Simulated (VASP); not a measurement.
PaMnGe, 3 atoms in the cell. It takes space group P-6m2 (No. 187, hexagonal). The conventional cell has a = 4.308 Å, b = 4.308 Å, c = 3.597 Å, α = 90.00°, β = 90.00°, γ = 120.00°. Pa (site symmetry -6m2) has 6 Mn at 3.07 Å and 6 Ge at 3.07 Å and 2 Pa at 3.60 Å within 4.0 Å. Mn (site symmetry -6m2) has 3 Ge at 2.49 Å and 6 Pa at 3.07 Å within 3.3 Å. Within 3.3 Å of Ge (site symmetry -6m2) lie 3 Mn at 2.49 Å and 6 Pa at 3.07 Å. 

- Program: VASP 6.6.1
- Task: relaxation of shape and atoms at fixed volume
- Functional: PBEsol
- Potentials or basis: VASP PAW PBE potentials, release 64 (Pa, Mn_pv, Ge_d)
- Cutoff: 500 eV
- k mesh: 6 × 6 × 4
- Occupations: gaussian, width 0.05 eV
- Spin: collinear spin, ferrimagnetic start
- Starting moments: [-0.61, 2.8, 0.0] μB
- Dipole correction: no
- Further INCAR settings: ALGO = Normal; EDIFF = 1e-07; IBRION = 2; EDIFFG = -0.04; NSW = 60; ISIF = 4

Potentials or basis: VASP PAW PBE potentials, release 64 (Pa, Mn_pv, Ge_d).

Launch:

```console
$ cat potpaw_PBE.64/Pa/POTCAR potpaw_PBE.64/Mn_pv/POTCAR potpaw_PBE.64/Ge_d/POTCAR > POTCAR
$ mpirun -np 1 vasp_std > vasp.out
```

Hardware: 1 thread of Intel Xeon 8259CL, with other jobs on the host.

Q: How long does it take, and how much memory?

A: Run time: 6.2 min on 1 thread of Intel Xeon 8259CL, on a shared host, peak memory 0.25 GiB. Counts: scf iterations 62, k points 21, ion steps 3.
